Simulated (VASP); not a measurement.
# ScAsSe4 (P4/mmm) in VASP: single point with PBE

Aim: the single point of ScAsSe4 with PBE.

Everything below comes from runs of VASP 6.6.1. Logs are shortened: lines on timing, memory, paths and dates and some standing lists are left out, and cuts for length are marked.

## Step 1: The cell of the first run

It takes space group P4/mmm (No. 123, tetragonal). The conventional cell has a = 3.549 Å, b = 3.549 Å, c = 10.306 Å, α = 90.00°, β = 90.00°, γ = 90.00°. Sc (site symmetry 4/mmm) has 10 Se at 2.82 to 3.58 Å and 4 Sc at 3.55 Å within 3.7 Å. As (site symmetry 4/mmm) has 10 Se at 2.96 to 3.87 Å and 4 As at 3.55 Å within 3.9 Å. Within 3.6 Å of Se (site symmetry 4mm) lie 9 Se at 2.56 to 3.55 Å and 4 Sc at 2.82 Å. Within 3.9 Å of Se (site symmetry 4mm) lie 4 As at 2.96 Å and 9 Se at 3.14 to 3.55 Å and 1 Sc at 3.58 Å.

The cell was generated, and may not be a known phase.

## Step 2: Single point, PBE

Contents of INCAR:

```
SYSTEM = ScAsSe4
  PREC = Accurate
  ENCUT = 500
  EDIFF = 1E-6
  ISMEAR = 0
  SIGMA = 0.15
  LREAL = .False.
  LASPH = .True.
  NELM = 120
  ALGO = Normal
  ISIF = 2
  LWAVE = .False.
  LCHARG = .False.
  GGA = PE
  NBANDS = 29
  GGA_COMPAT = .False.
```

Contents of KPOINTS:

```
Automatic mesh
0
Gamma
  3 3 2
  0 0 0
```

Contents of POSCAR:

```
ScAsSe4
1.0
    3.5486463710      0.0000000000      0.0000000000
    0.0000000000      3.5486463710      0.0000000000
    0.0000000000      0.0000000000     10.3064545054
Sc As Se
1 1 4
Direct
    0.0000000000      0.0000000000      0.0000000000
    0.5000000000      0.5000000000      0.5000000000
    0.5000000000      0.5000000000      0.1242042337
    0.0000000000      0.0000000000      0.6523382498
    0.0000000000      0.0000000000      0.3476617502
    0.5000000000      0.5000000000      0.8757957663
```

Potentials or basis: VASP PAW PBE potentials, release 64 (Sc_sv, As, Se).

Started as:

```console
$ cat potpaw_PBE.64/Sc_sv/POTCAR potpaw_PBE.64/As/POTCAR potpaw_PBE.64/Se/POTCAR > POTCAR
$ mpirun -np 1 vasp_std > vasp.out
```

OUTCAR:

```text
SYSTEM = ScAsSe4
   PREC = Accurate
   ENCUT = 500
   EDIFF = 1E-6
   ISMEAR = 0
   LREAL = .False.
   LASPH = .True.
   NELM = 120
   ISIF = 2
   GGA = PE

 ion  position               nearest neighbor table
   1  0.000  0.000  0.000-   3 2.82   6 2.82   3 2.82   6 2.82   3 2.82   6 2.82   3 2.82   6 2.82

   2  0.500  0.500  0.500-
   3  0.500  0.500  0.124-   6 2.56   1 2.82   1 2.82   1 2.82   1 2.82
   4  0.000  0.000  0.652-
   5  0.000  0.000  0.348-
   6  0.500  0.500  0.876-   3 2.56   1 2.82   1 2.82   1 2.82   1 2.82

  LATTYP: Found a simple tetragonal cell.
 ALAT       =     3.5486463710
 C/A-ratio  =     2.9043340553

  Lattice vectors:

 A1 = (   3.5486463710,   0.0000000000,   0.0000000000)
 A2 = (   0.0000000000,   3.5486463710,   0.0000000000)
 A3 = (   0.0000000000,   0.0000000000,  10.3064545054)

Analysis of symmetry for initial positions (statically):
=====================================================================
 Subroutine PRICEL returns:
 Original cell was already a primitive cell.

 Routine SETGRP: Setting up the symmetry group for a
 simple tetragonal supercell.

 Subroutine GETGRP returns: Found 16 space group operations
 (whereof 16 operations were pure point group operations)
 out of a pool of 16 trial point group operations.

The static configuration has the point symmetry D_4h.

Analysis of symmetry for dynamics (positions and initial velocities):
=====================================================================
 Subroutine PRICEL returns:
 Original cell was already a primitive cell.

 Routine SETGRP: Setting up the symmetry group for a
 simple tetragonal supercell.

 Subroutine GETGRP returns: Found 16 space group operations
 (whereof 16 operations were pure point group operations)
 out of a pool of 16 trial point group operations.

The dynamic configuration has the point symmetry D_4h.

 Subroutine INISYM returns: Found 16 space group operations
 (whereof 16 operations are pure point group operations),
 and found     1 'primitive' translations

----------------------------------------------------------------------------------------

                                     Primitive cell

  volume of cell :     129.7881

  direct lattice vectors                    reciprocal lattice vectors
     3.548646371  0.000000000  0.000000000     0.281797591  0.000000000  0.000000000
     0.000000000  3.548646371  0.000000000     0.000000000  0.281797591  0.000000000
     0.000000000  0.000000000 10.306454505     0.000000000  0.000000000  0.097026577

  length of vectors
     3.548646371  3.548646371 10.306454505     0.281797591  0.281797591  0.097026577

  position of ions in fractional coordinates (direct lattice)
     0.000000000  0.000000000  0.000000000
     0.500000000  0.500000000  0.500000000
     0.500000000  0.500000000  0.124204234
     0.000000000  0.000000000  0.652338250
     0.000000000  0.000000000  0.347661750
     0.500000000  0.500000000  0.875795766

  ion indices of the primitive-cell ions
   primitive index   ion index
                 1           1
                 2           2
                 3           3
                 4           4
                 5           5
                 6           6

----------------------------------------------------------------------------------------

 KPOINTS: Automatic mesh

Automatic generation of k-mesh.
 Grid dimensions read from file:
 generate k-points for:    3    3    2

 Generating k-lattice:

  Cartesian coordinates                     Fractional coordinates (reciprocal lattice)
     0.093932530  0.000000000  0.000000000     0.333333333  0.000000000  0.000000000
     0.000000000  0.093932530  0.000000000     0.000000000  0.333333333  0.000000000
     0.000000000  0.000000000  0.048513288     0.000000000  0.000000000  0.500000000

  Length of vectors
     0.093932530  0.093932530  0.048513288

  Shift w.r.t. Gamma in fractional coordinates (k-lattice)
     0.000000000  0.000000000  0.000000000

 Subroutine IBZKPT returns following result:
 ===========================================

 Found      6 irreducible k-points:

 Following reciprocal coordinates:
            Coordinates               Weight
  0.000000  0.000000  0.000000      1.000000
  0.333333  0.000000  0.000000      4.000000
  0.333333  0.333333  0.000000      4.000000
  0.000000  0.000000  0.500000      1.000000
  0.333333  0.000000  0.500000      4.000000
  0.333333  0.333333  0.500000      4.000000
   k-points           NKPTS =      6   k-points in BZ     NKDIM =      6   number of bands    NBANDS=     29
   number of dos      NEDOS =    301   number of ions     NIONS =      6
   total plane-waves  NPLWV =  62720
   dimension x,y,z NGX =    28 NGY =   28 NGZ =   80
   dimension x,y,z NGXF=    56 NGYF=   56 NGZF=  160
   ions per type =               1   1   4
   NGX,Y,Z   is equivalent  to a cutoff of  13.12, 13.12, 12.90 a.u.
   NGXF,Y,Z  is equivalent  to a cutoff of  26.23, 26.23, 25.81 a.u.
 SYSTEM =  ScAsSe4
   PREC   = accura    normal or accurate (medium, high low for compatibility)
   ISTART =      0    job   : 0-new  1-cont  2-samecut
   ICHARG =      2    charge: 1-file 2-atom 10-const
   ISPIN  =      1    spin polarized calculation?
   LNONCOLLINEAR =      F non collinear calculations
   LSORBIT =      F    spin-orbit coupling
   LASPH  =      T    aspherical Exc in radial PAW
   ENCUT  =  500.0 eV  36.75 Ry    6.06 a.u.   6.47  6.47 18.79*2*pi/ulx,y,z
   NELM   =    120;   NELMIN=  2; NELMDL= -5     # of ELM steps
   EDIFF  = 0.1E-05   stopping-criterion for ELM
   LREAL  =      F    real-space projection
   EDIFFG = 0.1E-04   stopping-criterion for IOM
   NSW    =      0    number of steps for IOM
   IBRION =     -1    ionic relax: 0-MD 1-quasi-New 2-CG
   NFREE  =      0    steps in history (QN), initial steepest desc. (CG)
   ISIF   =      2    stress and relaxation
   ISYM   =      2    0-nonsym 1-usesym 2-fastsym
   POTIM  = 0.5000    time-step for ionic-motion
   TEBEG  =    0.0;   TEEND  =   0.0 temperature during run
   PSTRESS=    0.0 pullay stress
   NELECT =      40.0000    total number of electrons
   NUPDOWN=      -1.0000    fix difference up-down
   EMIN   =  10.00;   EMAX   =-10.00  energy-range for DOS
   EFERMI =   0.00;   METHOD = LEGACY
   ISMEAR =     0;   SIGMA  =   0.15  broadening in eV -4-tet -1-fermi 0-gaus
   EFERMI_NEDOS =   21; number of points for ismear=-14 and -15
   IALGO  =     38    algorithm
   IMIX   =      4    mixing-type and parameters
     AMIX     =   0.40;   BMIX     =  1.00
     AMIX_MAG =   1.60;   BMIX_MAG =  1.00
  volume/ion in A,a.u.               =      21.63       145.98
  Fermi-wavevector in a.u.,A,eV,Ry     =   1.105817  2.089691 16.637628  1.222831
  Thomas-Fermi vector in A             =   2.242309
   LORBIT       =      0    0 simple, 1 ext, 2 COOP (PROOUT), +10 PAW based schemes
   GGA     = PE    functional components
   LHFCALC =     F    Hartree Fock is set to
   AEXX    =    0.0000 exact exchange contribution
   IVDW    =     0    specifies the selected vdW correction
   LEPSILON=     F    determine dielectric tensor
   LRPA    =     F    only Hartree local field effects (RPA)
 non-spin polarized calculation
 Gauss-broadening in eV      SIGMA  =   0.15
  energy-cutoff  :      500.00
  volume of cell :      129.79
 maximum number of plane-waves:      3334
 NGX is ok and might be reduce to    28
   NGX = 13   NGY = 13   NGZ = 37

 number of electron      40.0000000 magnetization

 Free energy of the ion-electron system (eV)
  ---------------------------------------------------
  ext. energy  EPLUGINS =         0.00000000
  ---------------------------------------------------
  free energy    TOTEN  =       -26.66044816 eV

  energy without entropy =      -26.62389107  energy(sigma->0) =      -26.64216961

 E-fermi :   5.0024     XC(G=0): -10.1578

 val. band max:        4.8790154167   @ k =   0.3333   0.0000   0.5000
 cond. band min:       5.0810014781   @ k =   0.3333   0.0000   0.5000
 fundamental gap:      0.2019860614
 Fermi energy:         5.0023644974

 k-point     1 :       0.0000    0.0000    0.0000
  band No.  band energies     occupation
      1     -44.9108      2.00000
      2     -23.5878      2.00000
      3     -23.4984      2.00000
      4     -23.4984      2.00000
      5     -10.2668      2.00000
      6      -9.5530      2.00000
[... 21 lines left out ...]
     28       8.6521      0.00000
     29       8.6992      0.00000

 k-point     2 :       0.3333    0.0000    0.0000
  band No.  band energies     occupation
      1     -44.9048      2.00000
      2     -23.5930      2.00000
      3     -23.5753      2.00000
      4     -23.4882      2.00000
      5      -9.5775      2.00000
      6      -8.7331      2.00000
[... 21 lines left out ...]
     28       8.0498      0.00000
     29       8.2187      0.00000

 k-point     3 :       0.3333    0.3333    0.0000
  band No.  band energies     occupation
      1     -44.8991      2.00000
      2     -23.5763      2.00000
      3     -23.5691      2.00000
      4     -23.5647      2.00000
      5      -9.2615      2.00000
      6      -8.0275      2.00000
[... 21 lines left out ...]
     28       8.0952      0.00000
     29       8.7296      0.00000

 k-point     4 :       0.0000    0.0000    0.5000
  band No.  band energies     occupation
      1     -44.9108      2.00000
      2     -23.5878      2.00000
      3     -23.4984      2.00000
      4     -23.4984      2.00000
      5     -10.1493      2.00000
      6      -9.8311      2.00000
[... 21 lines left out ...]
     28       8.7258      0.00000
     29       8.7260      0.00000

 k-point     5 :       0.3333    0.0000    0.5000
  band No.  band energies     occupation
      1     -44.9048      2.00000
      2     -23.5930      2.00000
      3     -23.5753      2.00000
      4     -23.4882      2.00000
      5      -9.5437      2.00000
      6      -8.8672      2.00000
[... 21 lines left out ...]
     28       8.1963      0.00000
     29       8.2414      0.00000

 k-point     6 :       0.3333    0.3333    0.5000
  band No.  band energies     occupation
      1     -44.8991      2.00000
      2     -23.5763      2.00000
      3     -23.5691      2.00000
      4     -23.5647      2.00000
      5      -9.2550      2.00000
      6      -8.0847      2.00000
[... 21 lines left out ...]
     28       8.1026      0.00000
     29       8.9239      0.00000

------------------------ aborting loop because EDIFF is reached ----------------------------------------

  FORCE on cell =-STRESS in cart. coord.  units (eV):
  Direction    XX          YY          ZZ          XY          YZ          ZX
  --------------------------------------------------------------------------------------
  -------------------------------------------------------------------------------------
  Total        0.1346744      0.1346744      0.1767823      0.0000000      0.0000000      0.0000000
  in kB        1.6624970      1.6624970      2.1823006      0.0000000      0.0000000      0.0000000
  external PRESSURE =       1.8357648 kB  Pullay stress =       0.0000000 kB

 VOLUME and BASIS-vectors are now :
 -----------------------------------------------------------------------------
  energy-cutoff  :      500.00
  volume of cell :      129.79
      direct lattice vectors                 reciprocal lattice vectors
     3.548646371  0.000000000  0.000000000     0.281797591  0.000000000  0.000000000
     0.000000000  3.548646371  0.000000000     0.000000000  0.281797591  0.000000000
     0.000000000  0.000000000 10.306454505     0.000000000  0.000000000  0.097026577

 POSITION                                       TOTAL-FORCE (eV/Angst)
 -----------------------------------------------------------------------------------
      0.00000      0.00000      0.00000         0.000000      0.000000     -0.000000
      1.77432      1.77432      5.15323         0.000000      0.000000     -0.000000
      1.77432      1.77432      1.28011         0.000000      0.000000      0.006411
      0.00000      0.00000      6.72329         0.000000      0.000000     -0.015651
      0.00000      0.00000      3.58316         0.000000      0.000000      0.015651
      1.77432      1.77432      9.02635         0.000000      0.000000     -0.006411
 -----------------------------------------------------------------------------------
    total drift:                               -0.000000     -0.000000     -0.000000

  FREE ENERGIE OF THE ION-ELECTRON SYSTEM (eV)
  ---------------------------------------------------
  free  energy   TOTEN  =       -26.6604481577 eV

  energy  without entropy=      -26.6238910668  energy(sigma->0) =      -26.64216961
```

It took 31 s on 1 thread of Intel Xeon 8259CL, shared host; peak memory 0.25 GiB.

Results:

| Item | Value |
| --- | --- |
| Free energy | -26.6604 eV |
| Pressure | 0.2 GPa |
| Largest force | 0.016 eV/Å |
| Band gap on the k mesh | zero (bands 20 and 21 overlap by 0.46 eV) |

Forces on the atoms (eV/Å):
```
Sc   0.000  0.000  0.000
As   0.000  0.000  0.000
Se   0.000  0.000  0.006
Se   0.000  0.000 -0.016
Se   0.000  0.000  0.016
Se   0.000  0.000 -0.006
```

Caveat: the k points lie up to 0.59 Å⁻¹ apart.

The gap in the log of VASP goes by the Fermi energy; the results here count the filled bands.